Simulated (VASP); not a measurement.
A run of VASP 6.6.1:

INCAR

```
PREC = Accurate
ENCUT = 600
EDIFF = 1E-6
ISMEAR = 0
SIGMA = 0.2
LREAL = F
LASPH = T
NELM = 120
ALGO = Normal
ISIF = 2
LWAVE = F
LCHARG = F
GGA = PE
NBANDS = 29
GGA_COMPAT = F
```

KPOINTS

```
Automatic mesh
0
Gamma
  4 4 3
```

POSCAR

```
MgZnS
1.0
    5.0167705549      0.0000000000      0.0000000000
   -2.5083852775      4.3446507455      0.0000000000
    0.0000000000      0.0000000000      5.6663245928
Mg Zn S
2 2 2
Direct
    0.6666666667      0.3333333333      0.7479226434
    0.6666666667      0.3333333333      0.2520773566
    0.0000000000      0.0000000000      0.7356421737
    0.0000000000      0.0000000000      0.2643578263
    0.3333333333      0.6666666667      0.8194166280
    0.3333333333      0.6666666667      0.1805833720
```

Potentials or basis: VASP PAW PBE potentials, release 64 (Mg, Zn, S).

The run is started by

```console
$ cat potpaw_PBE.64/Mg/POTCAR potpaw_PBE.64/Zn/POTCAR potpaw_PBE.64/S/POTCAR > POTCAR
$ mpirun -np 1 vasp_std > vasp.out
```

Hardware: 1 thread of Intel Xeon 8481C, with other jobs on the host.

How long does it take, and how much memory?

Run time: 36 s on 1 thread of Intel Xeon 8481C, on a shared host, peak memory 0.27 GiB. Counts: scf iterations 12, k points 8.
